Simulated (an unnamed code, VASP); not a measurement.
**Si in VASP and in the unnamed code**

```
Si
1.0
     1.31701    0.76038    4.94295
    -1.31701    0.76038    4.94295
     0.00000   -1.52075    4.94295
Si
2
Direct
  0.08481 0.08481 0.08481
  0.91519 0.91519 0.91519
```

Alike in both runs: functional PBE; k mesh 15 × 15 × 15; occupations gaussian, width 0.1 eV; no spin polarisation.

The unnamed code relaxed the structure, and its values are those at the end. VASP's run is a single point on that final structure, the one shown.

|  | VASP | unnamed code |
| --- | --- | --- |
| version | VASP 6.6.1 | unnamed code |
| potentials or method | VASP PAW PBE potentials, release 64 (Si), cutoff 520 eV | scalar-relativistic, plane waves, PAW |
| valence electrons in the cell | 8 | 8 |

|  | VASP | unnamed code | unnamed code less VASP |
| --- | --- | --- | --- |
| gap on the k mesh at the Fermi level (eV) | none | none | - |
| pressure (GPa) | 0.0 | 0.0 | +0.05 |

A gap of «none» marks a metal or a gap that the smearing closes.

Run times:

- unnamed code: 14 s of wall time on 2 threads of an AMD EPYC 7R43 (Zen 3), started by `dft run input.yaml --threads 2 --pin off --max-ram 5120MiB --backend cpu --events-out ev --progress --plain --runs-dir out`.

Each time is that of a single run on a host shared with other jobs, which can slow it. The unnamed code's time covers its whole relaxation, of 4 steps. The unnamed code was a development build. These times show the scale of the cost.
